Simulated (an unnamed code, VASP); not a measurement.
## CaIrC4N4: VASP beside the unnamed code

The input INCAR:

```
SYSTEM = CaIrC4N4
PREC = Accurate
ENCUT = 520
EDIFF = 1E-7
ISMEAR = 0
SIGMA = 0.1
LREAL = .FALSE.
LASPH = .TRUE.
NELM = 150
ALGO = Normal
ISIF = 2
LWAVE = .FALSE.
LCHARG = .TRUE.
ISPIN = 2
MAGMOM = 0 1 0 0 0 0 0 0 0 0
LORBIT = 11
LMAXMIX = 4
GGA = PE
LELF = .TRUE.
LVHAR = .TRUE.
NBANDS = 42
```

KPOINTS

```
Automatic mesh
0
G
  4 4 4
  0 0 0
```

The input POSCAR:

```
CaIrC4N4
1.0
    6.1164487500      0.0000000000      0.0000000000
    0.0000000000      6.1164487500      0.0000000000
    0.0000000000      0.0000000000      6.1164487500
Ca Ir C N
1 1 4 4
Direct
    0.5000000000      0.5000000000      0.5000000000
    0.0000000000      0.0000000000      0.0000000000
    0.1809514800      0.1809514800      0.1809514800
    0.1809514800      0.8190485200      0.8190485200
    0.8190485200      0.1809514800      0.8190485200
    0.8190485200      0.8190485200      0.1809514800
    0.2913913500      0.2913913500      0.2913913500
    0.2913913500      0.7086086500      0.7086086500
    0.7086086500      0.2913913500      0.7086086500
    0.7086086500      0.7086086500      0.2913913500
```

Input for the unnamed code:

```yaml
crystal:
  lattice:
    - [6.11644875, 0.0, 0.0]
    - [0.0, 6.11644875, 0.0]
    - [0.0, 0.0, 6.11644875]
  atoms:
    - { symbol: Ca, position: [0.5, 0.5, 0.5] }
    - { symbol: Ir, position: [0.0, 0.0, 0.0], spin: 1.0 }
    - { symbol: C, position: [0.18095148, 0.18095148, 0.18095148] }
    - { symbol: C, position: [0.18095148, 0.81904852, 0.81904852] }
    - { symbol: C, position: [0.81904852, 0.18095148, 0.81904852] }
    - { symbol: C, position: [0.81904852, 0.81904852, 0.18095148] }
    - { symbol: "N", position: [0.29139135, 0.29139135, 0.29139135] }
    - { symbol: "N", position: [0.29139135, 0.70860865, 0.70860865] }
    - { symbol: "N", position: [0.70860865, 0.29139135, 0.70860865] }
    - { symbol: "N", position: [0.70860865, 0.70860865, 0.29139135] }
basis:
  ecutwfc: 420
kpoints:
  mp_grid: { grid: [4, 4, 4] }
hamiltonian:
  xc: pbe
scf:
  occupations: { method: gaussian, width: 0.1 }
  lower_state_search: "off"
output:
  forces: true
  stress: true
  eigenvalues: true
  populations: true
magnetization:
  spin_polarized: true
```

Alike in both runs: task single point; functional PBE; k mesh 4 × 4 × 4; occupations gaussian, width 0.1 eV; collinear spin.

|  | VASP | unnamed code |
| --- | --- | --- |
| version | VASP 6.6.1 | unnamed code |
| potentials or method | VASP PAW PBE potentials, release 64 (Ca_sv, Ir, C, N) | scalar-relativistic, plane waves, PAW |
| plane-wave cutoff (eV) | 520 | 420 |
| valence electrons in the cell | 55 | 63 |

VASP gave:

| Property | Result |
| --- | --- |
| gap on the k mesh at the Fermi level (eV) | 0.62 |
| least direct gap on the mesh (eV) | 0.65 |
| pressure (GPa) | 6.1 |
| rms of the force components (eV/Å) | 0.155 |
| net moment per atom (μB) | 0.30 |
| size of the moment on the site where the two differ most (μB) | 1.34 |

**Question.** What did the unnamed code give for the same quantities?

**Answer.** gap on the k mesh at the Fermi level (eV): 0.62; least direct gap on the mesh (eV): 0.64; pressure (GPa): 5.5; rms of the force components (eV/Å): 0.027; net moment per atom (μB): 0.30; size of the moment on the site where the two differ most (μB): 0.67.

Site moments also hang on the region over which each program counts them. Atom by atom the forces differ by 0.151 eV/Å (rms over components). VASP's potentials hold 55 valence electrons a cell and the unnamed code's 63, so a difference there can come from the potentials and not from the codes.

Spin-orbit coupling is off throughout. Noted on VASP's run: the standard files for N, O and F lose accuracy on very short bonds.

Run times:

|  | VASP | unnamed code |
| --- | --- | --- |
| wall time | not given | 22 s |
| run on | 1 core | 1 thread |
| processor | Intel Xeon 8259CL | Intel Xeon Platinum 8223CL (Skylake/Cascade Lake) |
| launch command | `mpirun -np 1 vasp_std > vasp.out` | `dft run input.yaml --threads 1 --pin off --max-ram 2560MiB --backend cpu --events-out ev --progress --plain --runs-dir out` |

Each time is that of a single run on a host shared with other jobs, which can slow it. A run may also have computed things that aren't shown. The unnamed code was a development build.
